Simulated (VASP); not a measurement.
# Zn24HO23 (a cell with a defect) in VASP: single point with PBE

Aim: the single point of Zn24HO23 (a cell with a defect) with PBE.

Program: VASP 6.6.1. These are calculated values, not measurements. Logs are shortened: lines on timing, memory, paths and dates and some standing lists are left out, and cuts for length are marked.

## Step 1: The cell of the first run

The cell holds a defect, 48 atoms: a = 8.428 Å, b = 8.428 Å, c = 8.428 Å, α = 84.74°, β = 84.74°, γ = 84.74°.

## Step 2: Single point, PBE

The input, INCAR:

```
PREC = Accurate
ENCUT = 520
EDIFF = 1E-7
ISMEAR = 0
SIGMA = 0.01
LREAL = Auto
LASPH = T
NELM = 60
ALGO = Normal
ISIF = 2
LWAVE = F
LCHARG = F
GGA = PE
NELECT = 426.0
NBANDS = 244
```

The input, KPOINTS:

```
Automatic mesh
0
Gamma
  2 2 2
  0.5 0.5 0.5
```

The input, POSCAR:

```
Zn24HO23
1.0
    3.2794860223      5.6802364133      5.2932739776
   -6.5589720446      0.0000000000      5.2932739776
    3.2794860223     -5.6802364133      5.2932739776
Zn H O
24 1 23
Direct
    0.3355294328      0.6678189502      0.5024013528
    0.6665120105      1.0023324388      0.8351054234
    0.5017720901      0.8331786772      0.1689991054
    0.5011522835      0.3357346862      0.6688627661
    0.3340158286      0.1660956269      1.0007775480
    0.6674442146      0.5006824953      0.3327622936
    0.9994289603      0.8341108813      0.6673491620
    0.8356657721      0.6684387567      0.9998453439
    0.1667448693      0.9918938669      0.3312459087
    0.8252272002      0.1645792421      0.5000782026
    0.1690680195      0.5021960995      0.8344856168
    0.9979125754      0.3334115359      0.1585605335
    0.5029844211      0.6696510878      0.8363177545
    0.8341873254      1.0008539921      0.1675206588
    0.6667445937      0.8326698566      0.5008485301
    0.6660031899      0.3341818635      1.0000779271
    0.4996089782      0.1665540694      0.3316565115
    0.8327938701      0.5018706581      0.6668917160
    0.1675151968      0.8334112604      0.9993365232
    0.9983231781      0.6662756449      0.3332207361
    0.3335583826      0.9994605368      0.6685373248
    0.9998874028      0.1649898448      0.8329423115
    0.3352039914      0.5002250493      0.1661272034
    0.1412366162      0.3079032828      0.4745699495
    0.3084080126      0.4750746793      0.6417413459
    0.6282846693      0.7949513360      0.9616180026
    0.4574966736      0.6253235810      0.2975341672
    0.4586569143      0.1308675005      0.7908300070
    0.2947046765      0.9587497359      0.1257801521
    0.6202236672      0.2958322860      0.4617856577
    0.9642008339      0.6241633403      0.7919902477
    0.7924468188      0.4613713432      0.1254164026
    0.1284523244      0.7868903338      0.4624989527
    0.7920830692      0.9591134854      0.6280380099
    0.1291656193      0.2951189911      0.9535570005
    0.9624601238      0.1291267905      0.2957934571
    0.4593281247      0.7918136491      0.6281378869
    0.7938496996      0.1281018928      0.9609270009
    0.6275936676      0.9605163663      0.2947685594
    0.6251469824      0.4614712202      0.7926614580
    0.4593588790      0.2932865462      0.1262478437
    0.7929145104      0.6260255457      0.4599532129
    0.1266198795      0.9595811770      0.7926922124
    0.9614352261      0.7942603342      0.1271830330
    0.2931285270      0.1233071845      0.4594889595
    0.9566405178      0.2928222928      0.6264618603
    0.2948045535      0.6259947913      0.9584803157
    0.1261556261      0.4597951937      0.2899738512
```

Potentials or basis: VASP PAW PBE potentials, release 64 (Zn, H, O).

The run is started by

```sh
$ cat potpaw_PBE.64/Zn/POTCAR potpaw_PBE.64/H/POTCAR potpaw_PBE.64/O/POTCAR > POTCAR
$ mpirun -np 1 vasp_std > vasp.out
```

OUTCAR:

```text
PREC = Accurate
   ENCUT = 520
   EDIFF = 1E-7
   ISMEAR = 0
   LREAL = Auto
   LASPH = T
   NELM = 60
   ISIF = 2
   GGA = PE
   NELECT = 426.0

 ion  position               nearest neighbor table
   1  0.336  0.668  0.502-  25 1.93  27 1.97  33 1.97  37 1.98
   2  0.667  0.002  0.835-  26 2.00  34 2.00  38 2.01  28 2.02
   3  0.502  0.833  0.169-  26 2.00  29 2.00  39 2.01  27 2.02
   4  0.501  0.336  0.669-  25 1.93  28 1.97  30 1.97  40 1.98
   5  0.334  0.166  0.001-  29 1.99  41 2.00  28 2.01  35 2.01
   6  0.667  0.501  0.333-  32 1.99  42 2.00  27 2.01  30 2.01
   7  0.999  0.834  0.667-  34 1.99  43 2.00  31 2.01  33 2.01
   8  0.836  0.668  1.000-  26 2.00  32 2.00  44 2.01  31 2.02
   9  0.167  0.992  0.331-  29 1.98  33 2.00  36 2.01  45 2.04  24 3.01
  10  0.825  0.165  0.500-  34 1.98  30 2.00  36 2.01  46 2.04  24 3.01
  11  0.169  0.502  0.834-  25 1.93  31 1.97  35 1.97  47 1.98
  12  0.998  0.333  0.159-  32 1.98  35 2.00  36 2.01  48 2.04  24 3.01
  13  0.503  0.670  0.836-  26 1.99  47 2.00  37 2.00  40 2.00
  14  0.834  0.001  0.168-  39 2.00  44 2.00  38 2.00  36 2.04
  15  0.667  0.833  0.501-  39 2.00  42 2.00  34 2.01  37 2.01
  16  0.666  0.334  0.000-  38 2.00  41 2.00  32 2.01  40 2.01
  17  0.500  0.167  0.332-  41 1.99  39 1.99  45 2.01  30 2.01
  18  0.833  0.502  0.667-  42 1.99  40 2.00  46 2.00  31 2.01
  19  0.168  0.833  0.999-  44 2.00  43 2.00  29 2.01  47 2.01
  20  0.998  0.666  0.333-  42 1.99  44 1.99  48 2.01  33 2.01
  21  0.334  0.999  0.669-  43 1.99  37 2.00  45 2.00  28 2.01
  22  1.000  0.165  0.833-  43 1.99  38 1.99  46 2.01  35 2.01
  23  0.335  0.500  0.166-  41 1.99  47 2.00  48 2.00  27 2.01
  24  0.141  0.308  0.475-  45 1.93  48 1.93  46 1.93   9 3.01  10 3.01  12 3.01
  25  0.308  0.475  0.642-  11 1.93   1 1.93   4 1.93
  26  0.628  0.795  0.962-  13 1.99   3 2.00   2 2.00   8 2.00
  27  0.457  0.625  0.298-   1 1.97   6 2.01  23 2.01   3 2.02
  28  0.459  0.131  0.791-   4 1.97   5 2.01  21 2.01   2 2.02
  29  0.295  0.959  0.126-   9 1.98   5 1.99   3 2.00  19 2.01
  30  0.620  0.296  0.462-   4 1.97  10 2.00   6 2.01  17 2.01
  31  0.964  0.624  0.792-  11 1.97   7 2.01  18 2.01   8 2.02
[... 15 lines left out ...]
  47  0.295  0.626  0.958-  11 1.98  13 2.00  23 2.00  19 2.01
  48  0.126  0.460  0.290-  24 1.93  23 2.00  20 2.01  12 2.04

  LATTYP: Found a trigonal (rhomboedric) cell.
 ALAT       =     8.4284555930
 COS(alpha) =     0.0916215706

  Lattice vectors:

 A1 = (   3.2794860223,   5.6802364133,   5.2932739776)
 A2 = (  -6.5589720446,   0.0000000000,   5.2932739776)
 A3 = (   3.2794860223,  -5.6802364133,   5.2932739776)

Analysis of symmetry for initial positions (statically):
=====================================================================
 Subroutine PRICEL returns:
 Original cell was already a primitive cell.

 Routine SETGRP: Setting up the symmetry group for a
 trigonal (rhombohedral) supercell.

 Subroutine GETGRP returns: Found  3 space group operations
 (whereof  1 operations were pure point group operations)
 out of a pool of 12 trial point group operations.

The static configuration has the point symmetry C_1 .
 The point group associated with its full space group is C_3 .

Analysis of symmetry for dynamics (positions and initial velocities):
=====================================================================
 Subroutine PRICEL returns:
 Original cell was already a primitive cell.

 Routine SETGRP: Setting up the symmetry group for a
 trigonal (rhombohedral) supercell.

 Subroutine GETGRP returns: Found  3 space group operations
 (whereof  1 operations were pure point group operations)
 out of a pool of 12 trial point group operations.

The dynamic configuration has the point symmetry C_1 .
 The point group associated with its full space group is C_3 .

 Subroutine INISYM returns: Found  3 space group operations
 (whereof  1 operations are pure point group operations),
 and found     1 'primitive' translations

----------------------------------------------------------------------------------------

                                     Primitive cell

  volume of cell :     591.6268

  direct lattice vectors                    reciprocal lattice vectors
     3.279486022  5.680236413  5.293273978     0.050820972  0.088024505  0.062972998
    -6.558972045  0.000000000  5.293273978    -0.101641944  0.000000000  0.062972998
     3.279486022 -5.680236413  5.293273978     0.050820972 -0.088024505  0.062972998

  length of vectors
     8.428455593  8.428455593  8.428455593     0.119568738  0.119568738  0.119568738

  position of ions in fractional coordinates (direct lattice)
     0.335529433  0.667818950  0.502401353
     0.666512010  0.002332439  0.835105423
     0.501772090  0.833178677  0.168999105
     0.501152283  0.335734686  0.668862766
     0.334015829  0.166095627  0.000777548
     0.667444215  0.500682495  0.332762294
[... 40 lines left out ...]
     0.294804554  0.625994791  0.958480316
     0.126155626  0.459795194  0.289973851

  ion indices of the primitive-cell ions
   primitive index   ion index
                 1           1
                 2           2
                 3           3
                 4           4
                 5           5
                 6           6
[... 40 lines left out ...]
                47          47
                48          48

----------------------------------------------------------------------------------------

 KPOINTS: Automatic mesh

Automatic generation of k-mesh.
 Grid dimensions read from file:
 generate k-points for:    2    2    2

 Generating k-lattice:

  Cartesian coordinates                     Fractional coordinates (reciprocal lattice)
     0.025410486  0.044012253  0.031486499     0.500000000  0.000000000  0.000000000
    -0.050820972  0.000000000  0.031486499     0.000000000  0.500000000  0.000000000
     0.025410486 -0.044012253  0.031486499     0.000000000  0.000000000  0.500000000

  Length of vectors
     0.059784369  0.059784369  0.059784369

  Shift w.r.t. Gamma in fractional coordinates (k-lattice)
     0.500000000  0.500000000  0.500000000

 Subroutine IBZKPT returns following result:
 ===========================================

 Found      2 irreducible k-points:

 Following reciprocal coordinates:
            Coordinates               Weight
  0.250000  0.250000  0.250000      2.000000
 -0.250000  0.250000  0.250000      6.000000
   k-points           NKPTS =      2   k-points in BZ     NKDIM =      2   number of bands    NBANDS=    244
   number of dos      NEDOS =    301   number of ions     NIONS =     48
   total plane-waves  NPLWV = 262144
   dimension x,y,z NGX =    64 NGY =   64 NGZ =   64
   dimension x,y,z NGXF=   128 NGYF=  128 NGZF=  128
   ions per type =              24   1  23
   NGX,Y,Z   is equivalent  to a cutoff of  12.62, 12.62, 12.62 a.u.
   NGXF,Y,Z  is equivalent  to a cutoff of  25.25, 25.25, 25.25 a.u.
 SYSTEM =  unknown system
   PREC   = accura    normal or accurate (medium, high low for compatibility)
   ISTART =      0    job   : 0-new  1-cont  2-samecut
   ICHARG =      2    charge: 1-file 2-atom 10-const
   ISPIN  =      1    spin polarized calculation?
   LNONCOLLINEAR =      F non collinear calculations
   LSORBIT =      F    spin-orbit coupling
   LASPH  =      T    aspherical Exc in radial PAW
   ENCUT  =  520.0 eV  38.22 Ry    6.18 a.u.  15.67 15.67 15.67*2*pi/ulx,y,z
   NELM   =     60;   NELMIN=  2; NELMDL= -5     # of ELM steps
   EDIFF  = 0.1E-06   stopping-criterion for ELM
   LREAL  =      T    real-space projection
   EDIFFG = 0.1E-05   stopping-criterion for IOM
   NSW    =      0    number of steps for IOM
   IBRION =     -1    ionic relax: 0-MD 1-quasi-New 2-CG
   NFREE  =      0    steps in history (QN), initial steepest desc. (CG)
   ISIF   =      2    stress and relaxation
   ISYM   =      2    0-nonsym 1-usesym 2-fastsym
   POTIM  = 0.5000    time-step for ionic-motion
   TEBEG  =    0.0;   TEEND  =   0.0 temperature during run
   PSTRESS=    0.0 pullay stress
   NELECT =     426.0000    total number of electrons
   NUPDOWN=      -1.0000    fix difference up-down
   EMIN   =  10.00;   EMAX   =-10.00  energy-range for DOS
   EFERMI =   0.00;   METHOD = LEGACY
   ISMEAR =     0;   SIGMA  =   0.01  broadening in eV -4-tet -1-fermi 0-gaus
   EFERMI_NEDOS =   21; number of points for ismear=-14 and -15
   IALGO  =     38    algorithm
   IMIX   =      4    mixing-type and parameters
     AMIX     =   0.40;   BMIX     =  1.00
     AMIX_MAG =   1.60;   BMIX_MAG =  1.00
  volume/ion in A,a.u.               =      12.33        83.18
  Fermi-wavevector in a.u.,A,eV,Ry     =   1.467333  2.772858 29.294253  2.153067
  Thomas-Fermi vector in A             =   2.582964
   LORBIT       =      0    0 simple, 1 ext, 2 COOP (PROOUT), +10 PAW based schemes
   GGA     = PE    functional components
   LHFCALC =     F    Hartree Fock is set to
   AEXX    =    0.0000 exact exchange contribution
   IVDW    =     0    specifies the selected vdW correction
   LEPSILON=     F    determine dielectric tensor
   LRPA    =     F    only Hartree local field effects (RPA)
 non-spin polarized calculation
 Gauss-broadening in eV      SIGMA  =   0.01
  energy-cutoff  :      520.00
  volume of cell :      591.63
 maximum number of plane-waves:     15929
 NGX is ok and might be reduce to    64

 number of electron     425.9999993 magnetization

 Free energy of the ion-electron system (eV)
  ---------------------------------------------------
  ext. energy  EPLUGINS =         0.00000000
  ---------------------------------------------------
  free energy    TOTEN  =      -211.42155477 eV

  energy without entropy =     -211.42155477  energy(sigma->0) =     -211.42155477

 E-fermi :   0.7543     XC(G=0): -10.6475

 val. band max:        0.6818593565   @ k =   0.2500   0.2500   0.2500
 cond. band min:       2.7747707937   @ k =   0.2500   0.2500   0.2500
 fundamental gap:      2.0929114372
 Fermi energy:         0.7543273990

 k-point     1 :       0.2500    0.2500    0.2500
  band No.  band energies     occupation
      1     -16.8856      2.00000
      2     -16.6543      2.00000
      3     -16.6189      2.00000
      4     -16.6127      2.00000
      5     -16.4896      2.00000
      6     -16.4816      2.00000
[... 217 lines left out ...]
    224       6.0616      0.00000
    225       6.2774      0.00000

 k-point     2 :      -0.2500    0.2500    0.2500
  band No.  band energies     occupation
      1     -16.8657      2.00000
      2     -16.6888      2.00000
      3     -16.6493      2.00000
      4     -16.5989      2.00000
      5     -16.5169      2.00000
      6     -16.4727      2.00000
[... 217 lines left out ...]
    224       6.3331      0.00000
    225       6.3924      0.00000
 [bands above 225 left out]

------------------------ aborting loop because EDIFF is reached ----------------------------------------

  FORCE on cell =-STRESS in cart. coord.  units (eV):
  Direction    XX          YY          ZZ          XY          YZ          ZX
  --------------------------------------------------------------------------------------
  -------------------------------------------------------------------------------------
  Total       -4.3579996     -4.3579996     -2.6809550      0.0000002     -0.0000000      0.0000000
  in kB      -11.8018460    -11.8018460     -7.2602618      0.0000004     -0.0000000      0.0000000
  external PRESSURE =     -10.2879846 kB  Pullay stress =       0.0000000 kB

 VOLUME and BASIS-vectors are now :
 -----------------------------------------------------------------------------
  energy-cutoff  :      520.00
  volume of cell :      591.63
      direct lattice vectors                 reciprocal lattice vectors
     3.279486022  5.680236413  5.293273978     0.050820972  0.088024505  0.062972998
    -6.558972045  0.000000000  5.293273978    -0.101641944  0.000000000  0.062972998
     3.279486022 -5.680236413  5.293273978     0.050820972 -0.088024505  0.062972998

 POSITION                                       TOTAL-FORCE (eV/Angst)
 -----------------------------------------------------------------------------------
     -1.63222     -0.94787      7.97035         0.038439     -0.023726     -0.015696
      4.90923     -0.95765      7.96082        -0.007962     -0.001959     -0.001211
     -3.26501      1.89023      7.96082         0.005678     -0.005915     -0.001211
      1.63497     -0.95264      7.97035        -0.039767     -0.021426     -0.015696
      0.00853      1.89287      2.65134        -0.000222     -0.002179     -0.000874
     -0.00380      1.90107      7.94462         0.001998      0.000897     -0.000874
[... 40 lines left out ...]
      0.00425     -3.76984      9.94754        -0.001096      0.005606      0.011910
     -1.65109     -0.93053      4.63651        -0.028866      0.018140      0.002024
 -----------------------------------------------------------------------------------
    total drift:                                0.000885      0.000087     -0.020506

  FREE ENERGIE OF THE ION-ELECTRON SYSTEM (eV)
  ---------------------------------------------------
  free  energy   TOTEN  =      -211.4215547678 eV

  energy  without entropy=     -211.4215547678  energy(sigma->0) =     -211.42155477
```

It took 14 min on 1 thread of Intel Xeon Platinum 8488C (Sapphire Rapids), shared host; peak memory 0.67 GiB.

Results:

```yaml
Free_energy: -211.4216 eV
Largest_force: 0.048 eV/Å
```

Forces on the atoms (eV/Å):
```
Zn   0.038 -0.024 -0.016
Zn  -0.008 -0.002 -0.001
Zn   0.006 -0.006 -0.001
Zn  -0.040 -0.021 -0.016
Zn   0.000 -0.002 -0.001
Zn   0.002  0.001 -0.001
Zn  -0.002  0.001 -0.001
Zn   0.002  0.008 -0.001
Zn   0.001 -0.008  0.006
Zn  -0.007  0.003  0.006
Zn   0.001  0.045 -0.016
Zn   0.006  0.005  0.006
Zn   0.000  0.000  0.004
Zn   0.000  0.000  0.008
Zn   0.001 -0.004  0.001
Zn  -0.004  0.001  0.001
Zn   0.000 -0.004  0.004
Zn   0.004 -0.002  0.001
Zn   0.002  0.003  0.001
Zn   0.003  0.002  0.004
Zn   0.000  0.005  0.001
Zn  -0.004  0.002  0.004
Zn  -0.004 -0.003  0.001
Zn   0.000  0.000  0.026
H    0.000  0.000 -0.004
O    0.000  0.000  0.005
O   -0.001  0.010 -0.007
O    0.010 -0.004 -0.007
O    0.002  0.009 -0.003
O   -0.009  0.006 -0.009
O   -0.008 -0.006 -0.007
O   -0.009 -0.003 -0.003
O   -0.001 -0.011 -0.009
O    0.007 -0.007 -0.003
O    0.010  0.004 -0.009
O    0.000  0.000 -0.003
O    0.005 -0.002  0.012
O    0.000 -0.004  0.001
O    0.004  0.002  0.001
O   -0.004 -0.004  0.012
O   -0.002  0.002 -0.002
O   -0.001 -0.002 -0.002
O    0.003  0.000 -0.002
O   -0.003  0.002  0.001
O    0.030  0.016  0.002
O   -0.001 -0.034  0.002
O   -0.001  0.006  0.012
O   -0.029  0.018  0.002
```

Caveat: the cell carries a net charge on a neutralising background, which shifts energy and pressure; the cell is charged against a uniform background, so pressure and absolute levels hang on convention.
